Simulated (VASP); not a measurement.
# LuH2 (R3m) in VASP: single point with r2SCAN+D3(BJ)

Aim: the single point of LuH2 with r2SCAN+D3(BJ).

Everything below comes from runs of VASP 6.6.1. Logs are shortened: lines on timing, memory, paths and dates and some standing lists are left out, and cuts for length are marked.

## 1. The cell of the first run

Symmetry: R3m, No. 160, trigonal system. The conventional cell has a = 3.528 Å, b = 3.528 Å, c = 8.642 Å, α = 90.00°, β = 90.00°, γ = 120.00°. Lu (site symmetry 3m) has 1 H at 1.25 Å within 1.7 Å. Within 1.7 Å of H (site symmetry 3m) lie 1 Lu at 1.25 Å. Within 2.8 Å of H (site symmetry 3m) lie 4 Lu at 2.05 to 2.61 Å and 6 H at 2.26 to 2.78 Å.

## 2. Single point, r2SCAN+D3(BJ), non-collinear spin, zero start, spin-orbit coupling

The input, POSCAR:

```
LuH2
1.0
    0.0000000000      2.4945972335      2.4945972335
    2.4945972335      0.0000000000      2.4945972335
    2.4945972335      2.4945972335      0.0000000000
Lu H
1 2
Direct
   -0.1575000000      0.0525000000      0.0525000000
    0.4075000000      0.1975000000      0.1975000000
    0.7500000000      0.7500000000      0.7500000000
```

The input, INCAR.step1:

```
SYSTEM = LuH2
ALGO = Normal
EDIFF = 1E-4
ENCUT = 520
GGA = PE
GGA_COMPAT = .FALSE.
ISMEAR = -1
LASPH = .TRUE.
LCHARG = .FALSE.
LREAL = .FALSE.
LSORBIT = .TRUE.
LWAVE = .TRUE.
MAGMOM = 0 0 0 0 0 0 0 0 0
NBANDS = 40
NELM = 150
PREC = Accurate
SIGMA = 0.05
```

The input, INCAR.step2:

```
SYSTEM = LuH2
ALGO = Normal
EDIFF = 1E-6
ENCUT = 520
GGA_COMPAT = .FALSE.
ISIF = 2
ISMEAR = -1
ISTART = 1
IVDW = 12
LASPH = .TRUE.
LCHARG = .FALSE.
LMIXTAU = .TRUE.
LORBIT = 11
LORBMOM = .TRUE.
LREAL = .FALSE.
LSORBIT = .TRUE.
LWAVE = .FALSE.
MAGMOM = 0 0 0 0 0 0 0 0 0
METAGGA = R2SCAN
NBANDS = 40
NELM = 150
PREC = Accurate
SIGMA = 0.05
VDW_A1 = 0.49484001
VDW_A2 = 5.73083694
VDW_S6 = 1.0
VDW_S8 = 0.78981345
```

The input, KPOINTS:

```
k-points
0
G
  10 10 10
  0 0 0
```

Potentials or basis: VASP PAW PBE potentials, release 64 (Lu, H).

The run is started by

```bash
> cat potpaw_PBE.64/Lu/POTCAR potpaw_PBE.64/H/POTCAR > POTCAR
> cp INCAR.step1 INCAR
> mpirun -np 1 vasp_ncl > vasp.out
> cp INCAR.step2 INCAR
> mpirun -np 1 vasp_ncl > vasp.out
```

OUTCAR:

```text
SYSTEM = LuH2
   EDIFF = 1E-6
   ENCUT = 520
   ISIF = 2
   ISMEAR = -1
   ISTART = 1
   IVDW = 12
   LASPH = .TRUE.
   LORBIT = 11
   LREAL = .FALSE.
   LSORBIT = .TRUE.
   METAGGA = R2SCAN
   NELM = 150
   PREC = Accurate
 IVDW          = 12

 ion  position               nearest neighbor table
   1  0.843  0.053  0.053-   2 1.25   3 2.05   3 2.05   3 2.05
   2  0.407  0.197  0.197-   1 1.25
   3  0.750  0.750  0.750-   1 2.05   1 2.05   1 2.05

  LATTYP: Found a face centered cubic cell.
 ALAT       =     4.9891944670

  Lattice vectors:

 A1 = (   0.0000000000,   2.4945972335,   2.4945972335)
 A2 = (   2.4945972335,   0.0000000000,   2.4945972335)
 A3 = (   2.4945972335,   2.4945972335,   0.0000000000)

Analysis of symmetry for initial positions (statically):
=====================================================================
 Subroutine PRICEL returns:
 Original cell was already a primitive cell.

 Routine SETGRP: Setting up the symmetry group for a
 face centered cubic supercell.

 Subroutine GETGRP returns: Found  6 space group operations
 (whereof  6 operations were pure point group operations)
 out of a pool of 48 trial point group operations.

The static configuration has the point symmetry C_3v.

Analysis of symmetry for dynamics (positions and initial velocities):
=====================================================================
 Subroutine PRICEL returns:
 Original cell was already a primitive cell.

 Routine SETGRP: Setting up the symmetry group for a
 face centered cubic supercell.

 Subroutine GETGRP returns: Found  6 space group operations
 (whereof  6 operations were pure point group operations)
 out of a pool of 48 trial point group operations.

The dynamic configuration has the point symmetry C_3v.

Analysis of structural, dynamic, and magnetic symmetry:
=====================================================================
 Subroutine PRICEL returns:
 Original cell was already a primitive cell.

 Routine SETGRP: Setting up the symmetry group for a
 face centered cubic supercell.

 Subroutine GETGRP returns: Found  6 space group operations
 (whereof  6 operations were pure point group operations)
 out of a pool of 48 trial point group operations.
[... 1200 lines left out ...]
      3.74190      3.74190      3.74190         0.303410     -0.303410     -0.303410
 -----------------------------------------------------------------------------------
    total drift:                               -0.000277      0.000278      0.000278

  FREE ENERGIE OF THE ION-ELECTRON SYSTEM (eV)
  ---------------------------------------------------
  free  energy   TOTEN  =       -42.4303063324 eV

  energy  without entropy=      -42.4238467402  energy(sigma->0) =      -42.42707654

 orbital moment (x)

 # of ion     p       d       f       tot
 ------------------------------------------------
  1         0.000  -0.000  -0.000  -0.000
  2         0.000   0.000   0.000   0.000
  3         0.000   0.000   0.000   0.000
 ------------------------------------------------
            0.000  -0.000  -0.000  -0.000

 orbital moment (y)

 # of ion     p       d       f       tot
 ------------------------------------------------
  1         0.000  -0.000   0.000  -0.000
  2         0.000   0.000   0.000   0.000
  3         0.000   0.000   0.000   0.000
 ------------------------------------------------
            0.000  -0.000   0.000  -0.000

 orbital moment (z)

 # of ion     p       d       f       tot
 ------------------------------------------------
  1         0.000   0.000   0.000   0.000
  2         0.000   0.000   0.000   0.000
  3         0.000   0.000   0.000   0.000
 ------------------------------------------------
            0.000   0.000   0.000   0.000

 Spin-Orbit-Coupling matrix elements

 Ion:    1  E_soc:     -1.3968881
 l=   1
     0.0000000    -0.2219559    -0.2219559
    -0.2219559     0.0000000    -0.2219559
    -0.2219559    -0.2219559     0.0000000
 l=   2
     0.0000000    -0.0009000     0.0000000    -0.0009000    -0.0036320
    -0.0009000     0.0000000    -0.0027240    -0.0009000    -0.0009080
     0.0000000    -0.0027240     0.0000000    -0.0027240     0.0000000
    -0.0009000    -0.0009000    -0.0027240     0.0000000    -0.0009080
    -0.0036320    -0.0009080     0.0000000    -0.0009080     0.0000000
 l=   3
     0.0000000    -0.0006976     0.0000000     0.0000000     0.0000000    -0.0006628    -0.0040305
    -0.0006976     0.0000000    -0.0011626     0.0000000    -0.0011626    -0.0018602    -0.0006976
     0.0000000    -0.0011626     0.0000000    -0.0026869    -0.0004360    -0.0011168     0.0000000
     0.0000000     0.0000000    -0.0026869     0.0000000    -0.0026869     0.0000000     0.0000000
[... 29 lines left out ...]
 l=   2
     0.0000000     0.0000000     0.0000000     0.0000000     0.0000000
     0.0000000     0.0000000     0.0000000     0.0000000     0.0000000
     0.0000000     0.0000000     0.0000000     0.0000000     0.0000000
     0.0000000     0.0000000     0.0000000     0.0000000     0.0000000
     0.0000000     0.0000000     0.0000000     0.0000000     0.0000000
 l=   3
     0.0000000     0.0000000     0.0000000     0.0000000     0.0000000     0.0000000     0.0000000
     0.0000000     0.0000000     0.0000000     0.0000000     0.0000000     0.0000000     0.0000000
     0.0000000     0.0000000     0.0000000     0.0000000     0.0000000     0.0000000     0.0000000
     0.0000000     0.0000000     0.0000000     0.0000000     0.0000000     0.0000000     0.0000000
     0.0000000     0.0000000     0.0000000     0.0000000     0.0000000     0.0000000     0.0000000
     0.0000000     0.0000000     0.0000000     0.0000000     0.0000000     0.0000000     0.0000000
     0.0000000     0.0000000     0.0000000     0.0000000     0.0000000     0.0000000     0.0000000

 total charge

# of ion       s       p       d       f       tot
--------------------------------------------------
    1        2.303   6.169   1.406  14.073  23.951
    2        0.725   0.094   0.000   0.000   0.820
    3        0.584   0.010   0.000   0.000   0.594
--------------------------------------------------
tot          3.612   6.273   1.406  14.073  25.364

 magnetization (x)

# of ion       s       p       d       f       tot
--------------------------------------------------
    1        0.000   0.000  -0.000   0.000  -0.000
    2        0.000   0.000   0.000   0.000   0.000
    3       -0.000   0.000   0.000   0.000  -0.000
--------------------------------------------------
tot         -0.000   0.000  -0.000   0.000  -0.000

 magnetization (y)

# of ion       s       p       d       f       tot
--------------------------------------------------
    1        0.000   0.000   0.000   0.000   0.000
    2        0.000   0.000   0.000   0.000   0.000
    3        0.000   0.000   0.000   0.000   0.000
--------------------------------------------------
tot          0.000   0.000   0.000   0.000   0.000

 magnetization (z)

# of ion       s       p       d       f       tot
--------------------------------------------------
    1        0.000   0.000  -0.000   0.000  -0.000
    2        0.000   0.000   0.000   0.000   0.000
    3        0.000   0.000   0.000   0.000   0.000
--------------------------------------------------
tot          0.000   0.000  -0.000   0.000  -0.000
```

It took 1.9 h on 1 thread of Intel Xeon 8259CL, shared host; peak memory 0.59 GiB.

Results:

| Property | Result |
| --- | --- |
| Free energy | -42.4303 eV |
| Pressure | 41.2 GPa |
| Largest force | 22.706 eV/Å |
| Net moment | 0.00 μB per cell |
| Valence electrons inside the program's atomic spheres | Lu 23.95; H 0.82, 0.59 |
| Dispersion energy per atom | -0.093 eV |

Forces on the atoms (eV/Å):
```
Lu  -13.109  13.109  13.109
H    12.806 -12.806 -12.806
H     0.303  -0.303  -0.303
```

Moments on the atoms (μB; x, y, z):
```
Lu  0.00 0.00 0.00
H   0.00 0.00 0.00
H   0.00 0.00 0.00
```

Caveat: three body term missing; atoms lie so close that the PAW spheres overlap strongly, which falsifies energies and pressures; the cell stands under pressure; the PAW data sets were made with another functional, which shifts forces and pressure a little.
